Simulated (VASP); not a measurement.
# Ti (P6_3/mmc) in VASP: notebook

The runs below take Ti through single point, relaxation of cell and atoms, with PBEsol.

All numbers are computed with VASP 6.6.1; they aren't measurements. Logs are shortened: lines on timing, memory, paths and dates and some standing lists are left out, and cuts for length are marked.

## Step 1: The cell of the first run

Symmetry: P6_3/mmc, No. 194, hexagonal system. The conventional cell has a = 2.901 Å, b = 2.901 Å, c = 4.587 Å, α = 90.00°, β = 90.00°, γ = 120.00°. Within 3.7 Å of Ti (site symmetry -6m2) lie 12 Ti at 2.84 to 2.90 Å.

## Step 2: Single point, PBEsol

INCAR

```
SYSTEM = Ti
ALGO     = Normal         ! electronic algorithm
EDIFF    = 1E-6           ! SCF threshold, eV
ENCUT    = 500            ! plane-wave cutoff, eV
GGA      = PS             ! functional
GGA_COMPAT= .FALSE.      
ISIF     = 2              ! what is computed and relaxed
ISMEAR   = 1              ! smearing method
LASPH    = .TRUE.         ! aspherical terms in the spheres
LCHARG   = .FALSE.        ! write CHGCAR
LREAL    = .FALSE.        ! projectors in reciprocal space
LWAVE    = .FALSE.        ! write WAVECAR
NBANDS   = 19             ! bands
NELM     = 120            ! most SCF steps
PREC     = Accurate       ! precision mode
SIGMA    = 0.05           ! smearing width, eV
```

KPOINTS

```
k-points
0
G
  10 10 5
  0 0 0
```

POSCAR

```
Ti
1.0
    2.9005986251      0.0000000000      0.0000000000
   -1.4502993126      2.5119920956      0.0000000000
    0.0000000000      0.0000000000      4.5872207170
Ti
2
Direct
    0.3333333333      0.6666666667      0.2500000000
    0.6666666667      0.3333333333      0.7500000000
```

Potentials or basis: VASP PAW PBE potentials, release 64 (Ti_sv).

Started as:

```sh
$ cat potpaw_PBE.64/Ti_sv/POTCAR > POTCAR
$ mpirun -np 1 vasp_std > vasp.out
```

OUTCAR:

```text
SYSTEM = Ti
   EDIFF = 1E-6
   ENCUT = 500
   GGA = PS
   ISIF = 2
   ISMEAR = 1
   LASPH = .TRUE.
   LREAL = .FALSE.
   NELM = 120
   PREC = Accurate

 ion  position               nearest neighbor table
   1  0.333  0.667  0.250-   2 2.84   2 2.84   2 2.84   2 2.84   2 2.84   2 2.84
   2  0.667  0.333  0.750-   1 2.84   1 2.84   1 2.84   1 2.84   1 2.84   1 2.84

  LATTYP: Found a hexagonal cell.
 ALAT       =     2.9005986251
 C/A-ratio  =     1.5814737955

  Lattice vectors:

 A1 = (   2.9005986251,   0.0000000000,   0.0000000000)
 A2 = (  -1.4502993126,   2.5119920956,   0.0000000000)
 A3 = (   0.0000000000,   0.0000000000,   4.5872207170)

Analysis of symmetry for initial positions (statically):
=====================================================================
 Subroutine PRICEL returns:
 Original cell was already a primitive cell.

 Routine SETGRP: Setting up the symmetry group for a
 hexagonal supercell.

 Subroutine GETGRP returns: Found 24 space group operations
 (whereof 12 operations were pure point group operations)
 out of a pool of 24 trial point group operations.

The static configuration has the point symmetry D_3d.
 The point group associated with its full space group is D_6h.

Analysis of symmetry for dynamics (positions and initial velocities):
=====================================================================
 Subroutine PRICEL returns:
 Original cell was already a primitive cell.

 Routine SETGRP: Setting up the symmetry group for a
 hexagonal supercell.

 Subroutine GETGRP returns: Found 24 space group operations
 (whereof 12 operations were pure point group operations)
 out of a pool of 24 trial point group operations.

The dynamic configuration has the point symmetry D_3d.
 The point group associated with its full space group is D_6h.

 Subroutine INISYM returns: Found 24 space group operations
 (whereof 12 operations are pure point group operations),
 and found     1 'primitive' translations

----------------------------------------------------------------------------------------

                                     Primitive cell

  volume of cell :      33.4238

  direct lattice vectors                    reciprocal lattice vectors
     2.900598625  0.000000000  0.000000000     0.344756421  0.199045212  0.000000000
    -1.450299313  2.511992096  0.000000000     0.000000000  0.398090425  0.000000000
     0.000000000  0.000000000  4.587220717     0.000000000  0.000000000  0.217996923

  length of vectors
     2.900598625  2.900598625  4.587220717     0.398090425  0.398090425  0.217996923

  position of ions in fractional coordinates (direct lattice)
     0.333333333  0.666666667  0.250000000
     0.666666667  0.333333333  0.750000000

  ion indices of the primitive-cell ions
   primitive index   ion index
                 1           1
                 2           2

----------------------------------------------------------------------------------------

 KPOINTS: k-points

Automatic generation of k-mesh.
 Grid dimensions read from file:
 generate k-points for:   10   10    5

 Generating k-lattice:

  Cartesian coordinates                     Fractional coordinates (reciprocal lattice)
     0.034475642  0.019904521  0.000000000     0.100000000  0.000000000  0.000000000
     0.000000000  0.039809042  0.000000000     0.000000000  0.100000000  0.000000000
     0.000000000  0.000000000  0.043599385     0.000000000  0.000000000  0.200000000

  Length of vectors
     0.039809042  0.039809042  0.043599385

  Shift w.r.t. Gamma in fractional coordinates (k-lattice)
     0.000000000  0.000000000  0.000000000

 Subroutine IBZKPT returns following result:
 ===========================================

 Found     42 irreducible k-points:

 Following reciprocal coordinates:
            Coordinates               Weight
  0.000000  0.000000  0.000000      1.000000
  0.100000 -0.000000  0.000000      6.000000
  0.200000 -0.000000  0.000000      6.000000
  0.300000  0.000000  0.000000      6.000000
  0.400000  0.000000  0.000000      6.000000
  0.500000  0.000000  0.000000      3.000000
[... 16 lines left out ...]
  0.300000  0.100000  0.200000     24.000000
  0.400000  0.100000  0.200000     24.000000
 [... further k-points ...]
   k-points           NKPTS =     42   k-points in BZ     NKDIM =     42   number of bands    NBANDS=     19
   number of dos      NEDOS =    301   number of ions     NIONS =      2
   total plane-waves  NPLWV =  20736
   dimension x,y,z NGX =    24 NGY =   24 NGZ =   36
   dimension x,y,z NGXF=    48 NGYF=   48 NGZF=   72
   ions per type =               2
   NGX,Y,Z   is equivalent  to a cutoff of  13.76, 13.76, 13.05 a.u.
   NGXF,Y,Z  is equivalent  to a cutoff of  27.51, 27.51, 26.09 a.u.
 SYSTEM =  Ti
   PREC   = accura    normal or accurate (medium, high low for compatibility)
   ISTART =      0    job   : 0-new  1-cont  2-samecut
   ICHARG =      2    charge: 1-file 2-atom 10-const
   ISPIN  =      1    spin polarized calculation?
   LNONCOLLINEAR =      F non collinear calculations
   LSORBIT =      F    spin-orbit coupling
   LASPH  =      T    aspherical Exc in radial PAW
   ENCUT  =  500.0 eV  36.75 Ry    6.06 a.u.   5.29  5.29  8.36*2*pi/ulx,y,z
   NELM   =    120;   NELMIN=  2; NELMDL= -5     # of ELM steps
   EDIFF  = 0.1E-05   stopping-criterion for ELM
   LREAL  =      F    real-space projection
   EDIFFG = 0.1E-04   stopping-criterion for IOM
   NSW    =      0    number of steps for IOM
   IBRION =     -1    ionic relax: 0-MD 1-quasi-New 2-CG
   NFREE  =      0    steps in history (QN), initial steepest desc. (CG)
   ISIF   =      2    stress and relaxation
   ISYM   =      2    0-nonsym 1-usesym 2-fastsym
   POTIM  = 0.5000    time-step for ionic-motion
   TEBEG  =    0.0;   TEEND  =   0.0 temperature during run
   PSTRESS=    0.0 pullay stress
   NELECT =      24.0000    total number of electrons
   NUPDOWN=      -1.0000    fix difference up-down
   EMIN   =  10.00;   EMAX   =-10.00  energy-range for DOS
   EFERMI =   0.00;   METHOD = LEGACY
   ISMEAR =     1;   SIGMA  =   0.05  broadening in eV -4-tet -1-fermi 0-gaus
   EFERMI_NEDOS =   21; number of points for ismear=-14 and -15
   IALGO  =     38    algorithm
   IMIX   =      4    mixing-type and parameters
     AMIX     =   0.40;   BMIX     =  1.00
     AMIX_MAG =   1.60;   BMIX_MAG =  1.00
  volume/ion in A,a.u.               =      16.71       112.78
  Fermi-wavevector in a.u.,A,eV,Ry     =   1.465976  2.770292 29.240068  2.149084
  Thomas-Fermi vector in A             =   2.581768
   LORBIT       =      0    0 simple, 1 ext, 2 COOP (PROOUT), +10 PAW based schemes
   GGA     = PS    functional components
   LHFCALC =     F    Hartree Fock is set to
   AEXX    =    0.0000 exact exchange contribution
   IVDW    =     0    specifies the selected vdW correction
   LEPSILON=     F    determine dielectric tensor
   LRPA    =     F    only Hartree local field effects (RPA)
 non-spin polarized calculation
 Methfessel and Paxton  Order N= 1 SIGMA  =   0.05
  energy-cutoff  :      500.00
  volume of cell :       33.42
 maximum number of plane-waves:       868
 NGX is ok and might be reduce to    24

 number of electron      23.9999998 magnetization

 Free energy of the ion-electron system (eV)
  ---------------------------------------------------
  ext. energy  EPLUGINS =         0.00000000
  ---------------------------------------------------
  free energy    TOTEN  =       -16.67975809 eV

  energy without entropy =      -16.67932906  energy(sigma->0) =      -16.67961508

 E-fermi :   8.5778     XC(G=0): -11.8209

 val. band max:        8.5648097153   @ k =   0.1000   0.1000   0.4000
 cond. band min:       8.5877794569   @ k =   0.1000   0.1000   0.2000
 fundamental gap:      0.0229697416
 Fermi energy:         8.5777965704

 k-point     1 :       0.0000    0.0000    0.0000
  band No.  band energies     occupation
      1     -47.9463      2.00000
      2     -47.7823      2.00000
      3     -24.6888      2.00000
      4     -23.9517      2.00000
      5     -23.9517      2.00000
      6     -23.8729      2.00000
[... 11 lines left out ...]
     18      10.2969      0.00000
     19      11.9276      0.00000

 k-point     2 :       0.1000   -0.0000    0.0000
  band No.  band energies     occupation
      1     -47.9347      2.00000
      2     -47.7778      2.00000
      3     -24.6637      2.00000
      4     -24.0028      2.00000
      5     -23.9687      2.00000
      6     -23.8891      2.00000
[... 11 lines left out ...]
     18      10.1379      0.00000
     19      12.0127      0.00000

 k-point     3 :       0.2000   -0.0000    0.0000
  band No.  band energies     occupation
      1     -47.9035      2.00000
      2     -47.7670      2.00000
      3     -24.5937      2.00000
      4     -24.1375      2.00000
      5     -24.0236      2.00000
      6     -24.0114      2.00000
[... 11 lines left out ...]
     18      10.6409      0.00000
     19      12.1705      0.00000

 k-point     4 :       0.3000    0.0000    0.0000
  band No.  band energies     occupation
      1     -47.8620      2.00000
      2     -47.7561      2.00000
      3     -24.4935      2.00000
      4     -24.3059      2.00000
      5     -24.1821      2.00000
      6     -24.0614      2.00000
[... 11 lines left out ...]
     18      11.3504      0.00000
     19      12.2944      0.00000

 k-point     5 :       0.4000    0.0000    0.0000
  band No.  band energies     occupation
      1     -47.8237      2.00000
      2     -47.7519      2.00000
      3     -24.4428      2.00000
      4     -24.3895      2.00000
      5     -24.3053      2.00000
      6     -24.1005      2.00000
[... 11 lines left out ...]
     18      12.1485      0.00000
     19      12.3617      0.00000

 k-point     6 :       0.5000    0.0000    0.0000
  band No.  band energies     occupation
      1     -47.8063      2.00000
      2     -47.7530      2.00000
      3     -24.4950      2.00000
      4     -24.3515      2.00000
      5     -24.3361      2.00000
      6     -24.1151      2.00000
[... 11 lines left out ...]
     18      12.3853      0.00000
     19      13.2230      0.00000

 k-point     7 :       0.1000    0.1000    0.0000
  band No.  band energies     occupation
      1     -47.9133      2.00000
      2     -47.7702      2.00000
      3     -24.6161      2.00000
      4     -24.0823      2.00000
      5     -24.0342      2.00000
      6     -23.9516      2.00000
[... 11 lines left out ...]
     18      10.5433      0.00000
     19      12.1031      0.00000

 k-point     8 :       0.2000    0.1000    0.0000
  band No.  band energies     occupation
      1     -47.8768      2.00000
      2     -47.7594      2.00000
      3     -24.5305      2.00000
      4     -24.2212      2.00000
      5     -24.1542      2.00000
      6     -24.0252      2.00000
[... 256 lines left out ...]
 k-point    20 :       0.5000    0.0000    0.2000
  band No.  band energies     occupation
      1     -47.8012      2.00000
      2     -47.7581      2.00000
      3     -24.5556      2.00000
      4     -24.4233      2.00000
      5     -24.2354      2.00000
      6     -24.0965      2.00000
[... 11 lines left out ...]
     18      12.3664      0.00000
     19      12.8003      0.00000

 k-point    21 :       0.1000    0.1000    0.2000
  band No.  band energies     occupation
      1     -47.8998      2.00000
      2     -47.7840      2.00000
      3     -24.5612      2.00000
      4     -24.0691      2.00000
      5     -24.0615      2.00000
      6     -23.9872      2.00000
[... 11 lines left out ...]
     18      10.7341      0.00000
     19      12.0490      0.00000

 k-point    22 :       0.2000    0.1000    0.2000
  band No.  band energies     occupation
      1     -47.8657      2.00000
      2     -47.7707      2.00000
      3     -24.5103      2.00000
      4     -24.2153      2.00000
      5     -24.1619      2.00000
      6     -24.0412      2.00000
[... 11 lines left out ...]
     18      11.2091      0.00000
     19      12.1278      0.00000

 k-point    23 :       0.3000    0.1000    0.2000
  band No.  band energies     occupation
      1     -47.8284      2.00000
      2     -47.7604      2.00000
      3     -24.4913      2.00000
      4     -24.3431      2.00000
      5     -24.2360      2.00000
      6     -24.0930      2.00000
[... 11 lines left out ...]
     18      11.7882      0.00000
     19      12.3789      0.00000

 k-point    24 :       0.4000    0.1000    0.2000
  band No.  band energies     occupation
      1     -47.8013      2.00000
      2     -47.7579      2.00000
      3     -24.5289      2.00000
      4     -24.4035      2.00000
      5     -24.2419      2.00000
      6     -24.1129      2.00000
[... 11 lines left out ...]
     18      12.2541      0.00000
     19      12.9455      0.00000

 [... further k-points ...]

------------------------ aborting loop because EDIFF is reached ----------------------------------------

  FORCE on cell =-STRESS in cart. coord.  units (eV):
  Direction    XX          YY          ZZ          XY          YZ          ZX
  --------------------------------------------------------------------------------------
  -------------------------------------------------------------------------------------
  Total       -0.0585190     -0.0585190     -0.0563948      0.0000000     -0.0000000      0.0000000
  in kB       -2.8051228     -2.8051228     -2.7033007      0.0000000     -0.0000000      0.0000000
  external PRESSURE =      -2.7711821 kB  Pullay stress =       0.0000000 kB

 VOLUME and BASIS-vectors are now :
 -----------------------------------------------------------------------------
  energy-cutoff  :      500.00
  volume of cell :       33.42
      direct lattice vectors                 reciprocal lattice vectors
     2.900598625  0.000000000  0.000000000     0.344756421  0.199045212  0.000000000
    -1.450299313  2.511992096  0.000000000     0.000000000  0.398090425  0.000000000
     0.000000000  0.000000000  4.587220717     0.000000000  0.000000000  0.217996923

 POSITION                                       TOTAL-FORCE (eV/Angst)
 -----------------------------------------------------------------------------------
     -0.00000      1.67466      1.14681        -0.000000      0.000000      0.000000
      1.45030      0.83733      3.44042         0.000000     -0.000000      0.000000
 -----------------------------------------------------------------------------------
    total drift:                               -0.000000      0.000000     -0.000000

  FREE ENERGIE OF THE ION-ELECTRON SYSTEM (eV)
  ---------------------------------------------------
  free  energy   TOTEN  =       -16.6797580926 eV

  energy  without entropy=      -16.6793290562  energy(sigma->0) =      -16.67961508
```

Wall time 23 s (1 thread of Intel Xeon (Emerald Rapids), shared host); peak memory 0.16 GiB.

Results:

- Free energy: -16.6798 eV
- Pressure: -0.3 GPa
- Band gap on the k mesh: zero (bands 12 and 13 overlap by 1.09 eV)

Levels at points of the mesh, in eV from the Fermi level:
```tsv
k point	band 8	band 9	band 10	band 11	band 12	band 13	band 14	band 15	band 16	band 17
(0.00, 0.00, 0.00)	-32.41	-6.26	-2.75	0.83	0.83	0.95	0.97	1.37	1.37	1.72
(0.50, 0.00, 0.00)	-32.49	-2.36	-2.24	-1.91	-0.54	0.51	0.71	1.28	3.56	3.80
```

Caveat: the PAW data sets were made with another functional, which shifts forces and pressure a little.

## Step 3: Relaxation of cell and atoms, PBEsol

This run uses another cell than the first one, of 17.64 Å³/atom.

INCAR

```
PREC = Accurate
ENCUT = 500
EDIFF = 1E-7
ISMEAR = 1
SIGMA = 0.05
LREAL = F
LASPH = T
NELM = 120
ALGO = Normal
ISIF = 3
LWAVE = F
LCHARG = F
GGA = PS
IBRION = 2
NSW = 50
EDIFFG = -0.02
GGA_COMPAT = F
NELMIN = 4
```

KPOINTS

```
regular mesh
0
Gamma
  10 10 5
```

POSCAR

```
Ti
1.0
    2.9500000000      0.0000000000      0.0000000000
   -1.4750000000      2.5547749412      0.0000000000
    0.0000000000      0.0000000000      4.6800000000
Ti
2
Direct
    0.3333333333      0.6666666667      0.2500000000
    0.6666666667      0.3333333333      0.7500000000
```

Potentials or basis: VASP PAW PBE potentials, release 64 (Ti_sv).

Started as:

```sh
$ cat potpaw_PBE.64/Ti_sv/POTCAR > POTCAR
$ mpirun -np 1 vasp_std > vasp.out
```

It took 63 s on 1 thread of Intel Xeon 8481C, shared host; peak memory 0.17 GiB.

Results (log left out):

```
Free energy                           : -16.6808 eV
Relaxed volume                        : 16.67 Å³/atom
Relaxed cell                          : a = 2.897 Å, b = 2.897 Å, c = 4.588 Å, α = 90.00°, β = 90.00°, γ = 120.00°
Space group after relaxing (to 0.1 Å) : P6_3/mmc (No. 194)
Energy gained by relaxing             : 19.0 meV/atom
Ionic steps                           : 3
Pressure after relaxing               : 0.0 GPa
Band gap on the k mesh                : zero (bands 12 and 13 overlap by 1.10 eV)
```

Stress tensor (GPa, compression positive):
```
 0.03  0.00  0.00
 0.00  0.03  0.00
 0.00  0.00 -0.11
```

The path:
```csv
step,energy change (eV),largest force (eV/Å),pressure (GPa),volume (Å³)
1,0.0000,0.0000,-6.07,35.27
2,-0.0161,0.0000,5.23,31.97
3,-0.0380,0.0000,-0.02,33.35
```

Final structure:
```cif
data_structure
_symmetry_space_group_name_H-M 'P 1'
_symmetry_Int_Tables_number 1
_cell_length_a 2.8971
_cell_length_b 2.8971
_cell_length_c 4.5881
_cell_angle_alpha 90.000
_cell_angle_beta 90.000
_cell_angle_gamma 120.000
_cell_volume 33.35
loop_
_atom_site_label
_atom_site_type_symbol
_atom_site_fract_x
_atom_site_fract_y
_atom_site_fract_z
_atom_site_occupancy
Ti1 Ti 0.33333 0.66667 0.25000 1
Ti2 Ti 0.66667 0.33333 0.75000 1
```

Levels at points of the mesh, in eV from the Fermi level:
```csv
k point,band 10,band 11,band 12,band 13,band 14,band 15
"(0.00, 0.00, 0.00)",-2.76,0.84,0.84,0.94,0.96,1.37
"(0.50, 0.00, 0.00)",-2.24,-1.92,-0.53,0.52,0.70,1.28
```

Caveat: the PAW data sets were made with another functional, which shifts forces and pressure a little.

The gap in the log of VASP goes by the Fermi energy; the results here count the filled bands.